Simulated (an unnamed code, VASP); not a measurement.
# As in VASP and in the unnamed code

INCAR

```
SYSTEM = As
  PREC = Accurate
  ENCUT = 510
  EDIFF = 1E-6
  ISMEAR = -1
  SIGMA = 0.05
  LREAL = .FALSE.
  LASPH = .TRUE.
  NELM = 120
  ALGO = Normal
  ISIF = 2
  LWAVE = .FALSE.
  LCHARG = .FALSE.
  GGA = PS
  NBANDS = 38
  GGA_COMPAT = .FALSE.
```

KPOINTS

```
Automatic mesh
0
G
  8 8 6
  0 0 0
```

Contents of POSCAR:

```
As
1.0
    1.7877446484     -5.3877235979      0.0000000000
    1.7877446484      5.3877235979      0.0000000000
    0.0000000000      0.0000000000      4.3787499060
As
4
Direct
    0.3900000000      0.6100000000      0.5600000000
    0.8900000000      0.1100000000      0.9400000000
    0.6100000000      0.3900000000      0.4400000000
    0.1100000000      0.8900000000      0.0600000000
```

Contents of input.yaml:

```yaml
crystal:
  lattice:
    - [1.7877446484, -5.3877235979, 0.0]
    - [1.7877446484, 5.3877235979, 0.0]
    - [0.0, 0.0, 4.378749906]
  atoms:
    - { symbol: As, position: [0.39, 0.61, 0.56] }
    - { symbol: As, position: [0.89, 0.11, 0.94] }
    - { symbol: As, position: [0.61, 0.39, 0.44] }
    - { symbol: As, position: [0.11, 0.89, 0.06] }
hamiltonian:
  xc: pbesol
  pseudopotentials: { kind: paw }
kpoints:
  mp_grid: { grid: [8, 8, 6] }
scf:
  occupations: { method: fermi_dirac, width: 0.05 }
output:
  forces: true
  stress: true
  eigenvalues: true
```

Alike in both runs: task single point; functional PBEsol; k mesh 8 × 8 × 6; occupations fermi-dirac, width 0.05 eV; no spin polarisation.

|  | VASP | unnamed code |
| --- | --- | --- |
| version | VASP 6.6.1 | unnamed code |
| potentials or method | VASP PAW PBE potentials, release 64 (As_d) | unnamed-code PAW |
| plane-wave cutoff (eV) | 510 | 420 |
| valence electrons in the cell | 60 | 60 |

|  | VASP | unnamed code | unnamed code less VASP |
| --- | --- | --- | --- |
| gap on the k mesh at the Fermi level (eV) | none | none | - |
| pressure (GPa) | 4.7 | 4.6 | -0.06 |
| traceless stress, the component that is largest in VASP (GPa) | -1.23 | -1.24 | -0.011 |
| rms of the force components (eV/Å) | 0.311 | 0.306 | -0.0049 |

VASP's potentials were made for PBE, not for PBEsol. Atom by atom the forces differ by 0.005 eV/Å (rms over components). A gap of «none» marks a metal or a gap that the smearing closes. With one functional, cell and mesh, what is left measures potentials, basis and numerics.

How long it took:

- unnamed code: 4 s of wall time on 2 threads of an Intel Xeon Platinum 8488C (Sapphire Rapids), started by `dft run input.yaml --threads 2 --pin off --max-ram 5632MiB --backend cpu --events-out ev --progress --plain --runs-dir out`.

Each time is that of a single run on a host shared with other jobs, which can slow it. A run may also have computed things that aren't shown. The unnamed code was a development build. These times show the scale of the cost.
